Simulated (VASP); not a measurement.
Wanted: the native input for a VASP 6.6.1 run.

```yaml
Task: single point
Functional: PBE
Potentials_or_basis: VASP PAW PBE potentials, release 64 (Sr_sv)
Cutoff: 520 eV
k_mesh: 14 × 14 × 14
Occupations: gaussian, width 0.15 eV
Spin: no spin polarisation
Dipole_correction: no
Further_INCAR_settings: ALGO = Fast; EDIFF = 1e-06; NBANDS = 11
```

The structure of Sr lies in POSCAR:

```
Sr
1.0
    0.0000000000      3.2857380000      3.0423500000
    3.2857380000      0.0000000000      3.0423500000
    3.2857380000      3.2857380000      0.0000000000
Sr
1
Direct
    0.0000000000      0.0000000000      0.0000000000
```

This cell differs from its parent crystal: strain +0.080 along x and y, +0.000 along z.

These files were run (other wordings do the same):

INCAR

```
PREC     = Accurate       # precision mode
ENCUT    = 520            # plane-wave cutoff, eV
EDIFF    = 1E-6           # SCF threshold, eV
ISMEAR   = 0              # smearing method
SIGMA    = 0.15           # smearing width, eV
LREAL    = False          # projectors in reciprocal space
LASPH    = True           # aspherical terms in the spheres
NELM     = 80             # most SCF steps
ALGO     = Fast           # electronic algorithm
ISIF     = 2              # what is computed and relaxed
LWAVE    = False          # write WAVECAR
LCHARG   = False          # write CHGCAR
GGA      = PE             # functional
NBANDS   = 11             # bands
```

KPOINTS

```
Automatic mesh
0
Gamma
  14 14 14
```

Potentials or basis: VASP PAW PBE potentials, release 64 (Sr_sv).

Command:

```sh
$ cat potpaw_PBE.64/Sr_sv/POTCAR > POTCAR
$ mpirun -np 1 vasp_std > vasp.out
```

Results of the run:

```json
{
 "Pressure": "-1.6 GPa",
 "Band gap on the k mesh": "zero (bands 5 and 6 overlap by 0.23 eV)"
}
```

Caveat: the cell differs from its parent crystal (strain +0.080 along x and y, +0.000 along z).

Run time: 9.3 min on 1 thread of Intel Xeon 8259CL, on a shared host, peak memory 0.3 GiB.
